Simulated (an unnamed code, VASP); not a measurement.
## Two plane-wave programs on Ga

```
CELL_PARAMETERS angstrom
1.45000 -4.06500 0.00000
1.45000 4.06500 0.00000
0.00000 0.00000 3.24925
ATOMIC_POSITIONS crystal
Ga 0.86700 0.13300 0.25000
Ga 0.13300 0.86700 0.75000
```

Change from the starting cell: strain +0.000 along x and y, +0.025 along z, atoms carried along.

Alike in both runs: task single point; functional PBEsol; k mesh 18 × 18 × 16; occupations gaussian, width 0.15 eV; no spin polarisation.

|  | VASP | unnamed code |
| --- | --- | --- |
| version | VASP 6.6.1 | unnamed code |
| potentials or method | VASP PAW PBE potentials, release 64 (Ga_d) | scalar-relativistic, plane waves, PAW |
| plane-wave cutoff (eV) | 520 | 420 |
| valence electrons in the cell | 26 | 26 |

|  | VASP | unnamed code | unnamed code less VASP |
| --- | --- | --- | --- |
| gap on the k mesh at the Fermi level (eV) | none | none | - |
| pressure (GPa) | -3.2 | -3.2 | -0.02 |
| traceless stress, the component that is largest in VASP (GPa) | -1.30 | -1.31 | -0.002 |
| rms of the force components (eV/Å) | 0.104 | 0.103 | -0.0003 |

VASP's potentials were made for PBE, not for PBEsol. Atom by atom the forces differ by 0.000 eV/Å (rms over components). A gap of «none» marks a metal or a gap that the smearing closes. With one functional, cell and mesh, what is left measures potentials, basis and numerics.

How long it took:

|  | VASP | unnamed code |
| --- | --- | --- |
| wall time | not given | 39 s |
| run on | 1 core | 1 thread |
| processor | Intel Xeon 6975P-C (Granite Rapids) | Arm Neoverse V1 |
| launch command | `mpirun -np 1 vasp_std > vasp.out` | `dft run input.yaml --threads 1 --pin off --max-ram 2560MiB --backend cpu --events-out ev --progress --plain --runs-dir out` |

Each run was timed once on a shared host, so it is rough. A time includes anything else that the run computed. The unnamed code was a development build.
